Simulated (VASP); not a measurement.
Wanted: the native input for a VASP 6.6.1 run.

| Quantity | Value |
| --- | --- |
| Task | single point |
| Functional | PBE |
| Potentials or basis | VASP PAW PBE potentials, release 64 (Si, O) |
| Cutoff | 600 eV |
| k mesh | 2 × 2 × 1 |
| Occupations | fermi-dirac, width 0.01 eV |
| Spin | no spin polarisation |
| Dipole correction | no |
| Further INCAR settings | ALGO = Normal; EDIFF = 1e-06; NBANDS = 63 |

The structure of SiO2 lies in POSCAR:

```
SiO2
1.0
    5.0208190300      0.0000000000      0.0000000000
   -2.5104095150      4.3481568250      0.0000000000
    0.0000000000      0.0000000000     11.0185484200
Si O
6 12
Direct
    0.0000000000      0.4764746600      0.1666666667
    0.5235253400      0.5235253400      0.0000000000
    0.4764746600      0.0000000000      0.3333333333
    0.0000000000      0.4764746600      0.6666666667
    0.5235253400      0.5235253400      0.5000000000
    0.4764746600      0.0000000000      0.8333333333
    0.1585800900      0.7441371900      0.2694252500
    0.5855571000      0.8414199100      0.4360919167
    0.2558628100      0.4144429000      0.1027585833
    0.4144429000      0.2558628100      0.3972414167
    0.8414199100      0.5855571000      0.0639080833
    0.7441371900      0.1585800900      0.2305747500
    0.1585800900      0.7441371900      0.7694252500
    0.5855571000      0.8414199100      0.9360919167
    0.2558628100      0.4144429000      0.6027585833
    0.4144429000      0.2558628100      0.8972414167
    0.8414199100      0.5855571000      0.5639080833
    0.7441371900      0.1585800900      0.7305747500
```

One way to write it, as run:

INCAR

```
  PREC = Accurate
  ENCUT = 600
  EDIFF = 1E-6
  ISMEAR = -1
  SIGMA = 0.01
  LREAL = False
  LASPH = True
  NELM = 120
  ALGO = Normal
  ISIF = 2
  LWAVE = False
  LCHARG = True
  GGA = PE
  LELF = True
  LVHAR = True
  NBANDS = 63
  GGA_COMPAT = False
```

KPOINTS

```
Automatic mesh
0
Gamma
  2 2 1
```

Potentials or basis: VASP PAW PBE potentials, release 64 (Si, O).

Launch:

```console
$ cat potpaw_PBE.64/Si/POTCAR potpaw_PBE.64/O/POTCAR > POTCAR
$ mpirun -np 1 vasp_std > vasp.out
```

It gave:

| Quantity | Value |
| --- | --- |
| Pressure | -0.2 GPa |
| Largest force | 0.013 eV/Å |
| Band gap on the k mesh | 5.69 eV |

Caveat: the k points lie up to 0.72 Å⁻¹ apart.

Wall time 75 s on 1 thread of Intel Xeon 8481C, on a shared host, peak memory 0.35 GiB.
